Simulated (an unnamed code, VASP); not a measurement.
**One calculation of Ga2Ge2Se3, two programs**

```
Ga Ge Se
1.0
     3.92147    0.00000    0.00000
    -1.96073    3.39609    0.00000
     0.00000    0.00000   13.68547
Ga Ge Se
2 2 3
Direct
  0.33333 0.66667 0.40028
  0.00000 0.00000 0.11282
  0.00000 0.00000 0.73587
  0.33333 0.66667 0.79200
  0.66667 0.33333 0.48072
  0.33333 0.66667 0.22653
  0.66667 0.33333 0.02179
```

Alike in both runs: functional PBE; k mesh 12 × 12 × 4; occupations gaussian, width 0.1 eV; no spin polarisation.

The unnamed code relaxed the structure, and its values are those at the end. VASP's run is a single point on that final structure, the one shown.

|  | VASP | unnamed code |
| --- | --- | --- |
| version | VASP 6.6.1 | unnamed code |
| potentials or method | VASP PAW PBE potentials, release 64 (Ga_d, Ge_d, Se) | scalar-relativistic, plane waves, PAW |
| plane-wave cutoff (eV) | 520 | 420 |
| valence electrons in the cell | 72 | 102 |

The unnamed code gave:

| Item | Value |
| --- | --- |
| gap on the k mesh at the Fermi level (eV) | none |
| pressure (GPa) | 0.0 |
| rms of the force components (eV/Å) | 0.002 |

**Question.** Which values does VASP return?

**Answer.** gap on the k mesh at the Fermi level (eV): none; pressure (GPa): 0.1; rms of the force components (eV/Å): 0.006.

A gap of «none» marks a metal or a gap that the smearing closes. The functional is the same, so the differences come from potentials, cutoffs and numerics. VASP's potentials hold 72 valence electrons a cell and the unnamed code's 102, so a difference there can come from the potentials and not from the codes.

Time and hardware:

- unnamed code: 9.7 min of wall time on 1 thread of an Intel Xeon at 2.7 GHz, started by `dft run input.yaml --threads 1 --pin off --max-ram 2560MiB --backend cpu --events-out ev --progress --plain --runs-dir out`.

Each run was timed once on a host shared with other jobs, which can slow it. The unnamed code's time covers its whole relaxation, of 8 steps. The unnamed code was a development build.
